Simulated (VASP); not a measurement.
Write the native input for VASP 6.6.1 that does the following.

```yaml
Task: single point
Functional: r2SCAN
Potentials_or_basis: VASP PAW PBE potentials, release 64 (Ti_sv)
Cutoff: 520 eV
k_mesh: 18 × 18 × 18
Occupations: gaussian, width 0.1 eV
Spin: no spin polarisation
Dipole_correction: no
Further_INCAR_settings: ALGO = Normal; EDIFF = 1e-06; NBANDS = 12
```

Ti:

```xyz
1
Lattice="0.0000 2.0748 2.0748 2.0748 0.0000 2.0748 2.0748 2.0748 0.0000" Properties=species:S:1:pos:R:3 pbc="T T T"
Ti    0.0000    0.0000    0.0000
```

This isn't the form of Ti at room conditions, which is hcp.

The input as run:

POSCAR

```
Ti
1.0
    0.0000000000      2.0747605188      2.0747605188
    2.0747605188      0.0000000000      2.0747605188
    2.0747605188      2.0747605188      0.0000000000
Ti
1
Direct
    0.0000000000      0.0000000000      0.0000000000
```

INCAR.step1

```
SYSTEM = Ti
PREC = Accurate ; ENCUT = 520
ISMEAR = 0 ; SIGMA = 0.1
LREAL = .False. ; LASPH = .True.
NELM = 100 ; NBANDS = 12
GGA = PE ; ALGO = Normal
EDIFF = 1E-4 ; LWAVE = .True.
LCHARG = .False.
```

INCAR.step2

```
SYSTEM = Ti
PREC = Accurate ; ENCUT = 520
EDIFF = 1E-6 ; ISMEAR = 0
SIGMA = 0.1 ; LREAL = .False.
LASPH = .True. ; NELM = 100
ALGO = Normal ; ISIF = 2
LWAVE = .False. ; LCHARG = .True.
METAGGA = R2SCAN ; LMIXTAU = .True.
LELF = .True. ; LVHAR = .True.
NBANDS = 12 ; ISTART = 1
```

KPOINTS

```
Automatic mesh
0
Gamma
  18 18 18
  0 0 0
```

Potentials or basis: VASP PAW PBE potentials, release 64 (Ti_sv).

Launch:

```sh
$ cat potpaw_PBE.64/Ti_sv/POTCAR > POTCAR
$ cp INCAR.step1 INCAR
$ mpirun -np 1 vasp_std > vasp.out
$ cp INCAR.step2 INCAR
$ mpirun -np 1 vasp_std > vasp.out
```

It gave:

- Pressure: -2.6 GPa
- Band gap on the k mesh: zero (bands 6 and 7 overlap by 1.39 eV)

Caveat: the PAW data sets were made with another functional, which shifts forces and pressure a little.

Wall time 120 s on 1 thread of Intel(R) Xeon(R) 6975P-C (Granite Rapids), with other jobs on the host, peak memory 0.17 GiB.
